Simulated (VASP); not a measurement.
# GaSb in VASP: further runs, part 2 of 2

VASP 6.6.1. Earlier steps stand in the parts before.

## (4) Single point, PBEsol+D3(BJ)

INCAR

```
SYSTEM = GaSb
  PREC = Accurate
  ENCUT = 520
  EDIFF = 1E-7
  ISMEAR = 0
  SIGMA = 0.05
  LREAL = .FALSE.
  LASPH = .TRUE.
  NELM = 80
  ALGO = Normal
  ISIF = 2
  LWAVE = .FALSE.
  LCHARG = .FALSE.
  GGA = PS
  IVDW = 12
  NBANDS = 16
```

KPOINTS

```
Automatic mesh
0
G
  8 8 8
  0 0 0
```

POSCAR

```
GaSb
1.0
   -1.5141376750      2.6850305750      2.9017032500
    1.5575373250     -2.6416309250      2.8849167500
    1.5542626750      2.6649694250     -2.8615782500
Ga Sb
1 1
Direct
    0.0000000000      0.0000000000      0.0000000000
    0.5000000000      0.5000000000      0.0000000000
```

Potentials or basis: VASP PAW PBE potentials, release 64 (Ga_d, Sb).

Command:

```sh
$ cat potpaw_PBE.64/Ga_d/POTCAR potpaw_PBE.64/Sb/POTCAR > POTCAR
$ mpirun -np 1 vasp_std > vasp.out
```

OUTCAR:

```text
SYSTEM = GaSb
   PREC = Accurate
   ENCUT = 520
   EDIFF = 1E-7
   ISMEAR = 0
   LREAL = .FALSE.
   LASPH = .TRUE.
   NELM = 80
   ISIF = 2
   GGA = PS
   IVDW = 12
 IVDW          = 12

 ion  position               nearest neighbor table
   1  0.000  0.000  0.000-   2 2.89   2 2.89   2 3.07   2 3.07   2 3.11   2 3.11
   2  0.500  0.500  0.000-   1 2.89   1 2.89   1 3.07   1 3.07   1 3.11   1 3.11

  LATTYP: Found a triclinic cell.
 ALAT       =     4.2079002578
 B/A-ratio  =     1.2714894843
 C/A-ratio  =     0.7395553229
 COS(alpha) =     0.0150545564
 COS(beta)  =     0.3689965723
 COS(gamma) =     0.6309596367

  Lattice vectors:

 A1 = (   1.5542626750,   2.6649694250,  -2.8615782500)
 A2 = (   0.0401250000,   5.3500000000,   0.0401250000)
 A3 = (   3.1118000000,   0.0233385000,   0.0233385000)

Analysis of symmetry for initial positions (statically):
=====================================================================
 Subroutine PRICEL returns:
 Original cell was already a primitive cell.

 Routine SETGRP: Setting up the symmetry group for a
 triclinic supercell.

 Subroutine GETGRP returns: Found  2 space group operations
 (whereof  2 operations were pure point group operations)
 out of a pool of  2 trial point group operations.

The static configuration has the point symmetry S_2 .

Analysis of symmetry for dynamics (positions and initial velocities):
=====================================================================
 Subroutine PRICEL returns:
 Original cell was already a primitive cell.

 Routine SETGRP: Setting up the symmetry group for a
 triclinic supercell.

 Subroutine GETGRP returns: Found  2 space group operations
 (whereof  2 operations were pure point group operations)
 out of a pool of  2 trial point group operations.

The dynamic configuration has the point symmetry S_2 .

 Subroutine INISYM returns: Found  2 space group operations
 (whereof  2 operations are pure point group operations),
[... 113 lines left out ...]
   IALGO  =     38    algorithm
   IMIX   =      4    mixing-type and parameters
     AMIX     =   0.40;   BMIX     =  1.00
     AMIX_MAG =   1.60;   BMIX_MAG =  1.00
  volume/ion in A,a.u.               =      24.08       162.50
  Fermi-wavevector in a.u.,A,eV,Ry     =   1.179243  2.228445 18.920441  1.390613
  Thomas-Fermi vector in A             =   2.315557
   LORBIT       =      0    0 simple, 1 ext, 2 COOP (PROOUT), +10 PAW based schemes
   GGA     = PS    functional components
   LHFCALC =     F    Hartree Fock is set to
   AEXX    =    0.0000 exact exchange contribution
   IVDW    =    12    specifies the selected vdW correction
   LEPSILON=     F    determine dielectric tensor
   LRPA    =     F    only Hartree local field effects (RPA)
 non-spin polarized calculation
 Gauss-broadening in eV      SIGMA  =   0.05
  energy-cutoff  :      520.00
  volume of cell :       48.16
 maximum number of plane-waves:      1316
   NGX = 15   NGY = 15   NGZ = 15

 number of electron      17.9999992 magnetization

 Free energy of the ion-electron system (eV)
  ---------------------------------------------------
  ext. energy  EPLUGINS =         0.00000000
  ---------------------------------------------------
  free energy    TOTEN  =        -7.84895494 eV

  energy without entropy =       -7.84738209  energy(sigma->0) =       -7.84816851

 E-fermi :   6.3407     XC(G=0): -10.3769

 val. band max:        6.3400998524   @ k =   0.1250  -0.3750   0.1250
 cond. band min:       6.3419199712   @ k =  -0.3750  -0.1250   0.2500
 fundamental gap:      0.0018201188
 Fermi energy:         6.3407431642

 k-point     1 :       0.0000    0.0000    0.0000
  band No.  band energies     occupation
      1      -8.4576      2.00000
      2      -8.3673      2.00000
      3      -8.3645      2.00000
      4      -8.3433      2.00000
      5      -8.3151      2.00000
      6      -5.5462      2.00000
[... 433 lines left out ...]
      3      -8.3706      2.00000
      4      -8.3402      2.00000
      5      -8.3205      2.00000
      6      -2.0947      2.00000
[... 8 lines left out ...]
     15      15.7452      0.00000
     16      16.8603      0.00000

 [... further k-points ...]

------------------------ aborting loop because EDIFF is reached ----------------------------------------

 Edisp (eV)   -0.76246

 E8    (eV) :    -0.5246

  FORCE on cell =-STRESS in cart. coord.  units (eV):
  Direction    XX          YY          ZZ          XY          YZ          ZX
  --------------------------------------------------------------------------------------
  -------------------------------------------------------------------------------------
  Total      -0.93653    -2.06034    -2.17826    -0.02813    -0.11075    -0.06092
  in kB     -31.15637   -68.54290   -72.46590    -0.93581    -3.68442    -2.02660
  external pressure =      -57.39 kB  Pullay stress =        0.00 kB

 VOLUME and BASIS-vectors are now :
 -----------------------------------------------------------------------------
  energy-cutoff  :      520.00
  volume of cell :       48.16
      direct lattice vectors                 reciprocal lattice vectors
    -1.514137675  2.685030575  2.901703250    -0.002678178  0.185650173  0.171440164
     1.557537325 -2.641630925  2.884916750     0.320106713 -0.003679095  0.170439246
     1.554262675  2.664969425 -2.861578250     0.320001713  0.184544256 -0.003784095

 POSITION                                       TOTAL-FORCE (eV/Angst)
 -----------------------------------------------------------------------------------
      0.00000      0.00000      0.00000        -0.000000      0.000000      0.000000
      0.02170      0.02170      2.89331         0.000000      0.000000     -0.000000
 -----------------------------------------------------------------------------------
    total drift:                               -0.000000     -0.000000     -0.000000

  FREE ENERGIE OF THE ION-ELECTRON SYSTEM (eV)
  ---------------------------------------------------
  free  energy   TOTEN  =        -8.6114138293 eV

  energy  without entropy=       -8.6098409795  energy(sigma->0) =       -8.61062740
```

stdout:

```text
POSCAR found type information on POSCAR GaSb
 POSCAR found :  2 types and       2 ions
 scaLAPACK will be used
 -----------------------------------------------------------------------------
|                                                                             |
|                                                                             |
|     You enforced a specific xc type in the INCAR file but a different       |
|     I HOPE YOU KNOW WHAT YOU ARE DOING!                                     |
|                                                                             |
 -----------------------------------------------------------------------------

 LDA part: xc-table for (Slater+PW92), standard interpolation
 POSCAR, INCAR and KPOINTS ok, starting setup
 FFT: planning ... GRIDC
 FFT: planning ... GRID_SOFT
 FFT: planning ... GRID
 WAVECAR not read
 entering main loop
```

Run time: 61 s. Hardware: 1 thread of Intel Xeon 6975P-C (Granite Rapids), shared host; peak memory 0.34 GiB.

What came out:

| Property | Result |
| --- | --- |
| Free energy | -8.6114 eV |
| Pressure | -5.7 GPa |
| Band gap on the k mesh | zero (band 9 reaches 8.31 eV, above the bottom of band 10 at 4.04 eV) |
| Dispersion energy per atom | -0.381 eV |

Stress tensor (GPa, compression positive):
```
-3.12 -0.09 -0.20
-0.09 -6.85 -0.37
-0.20 -0.37 -7.25
```

Caveat: the PAW data sets were made with another functional, which shifts forces and pressure a little; spin-orbit coupling is left out, which moves the levels of the heavy elements; pairwise dispersion overbinds metals, which lowers pressure and volume.

## (5) Summary

```tsv
cell	gap on the mesh (eV)	pressure (GPa)
a = 4.236 Å, angles 136.9, 101.7, 93.9°, 2 atoms	none	-5.9
a = 4.240, b = 4.263, c = 4.265 Å, angles 137.2, 102.0, 94.2°, 2 atoms	none	-5.9
a = 4.233, b = 4.210, c = 4.208 Å, angles 136.6, 101.3, 93.5°, 2 atoms	none	-5.7
```

Alike in all rows: task single point; level PBEsol+D3(BJ); potentials or basis VASP PAW PBE potentials, release 64 (Ga_d, Sb); no spin polarisation; k mesh 8 × 8 × 8; cutoff (eV) 520; smearing gaussian 0.05 eV.

Caveats: the PAW data sets were made with another functional, which shifts forces and pressure a little; spin-orbit coupling is left out, which moves the levels of the heavy elements; pairwise dispersion overbinds metals, which lowers pressure and volume.

Absolute energies hang on the potentials; compare differences alone.
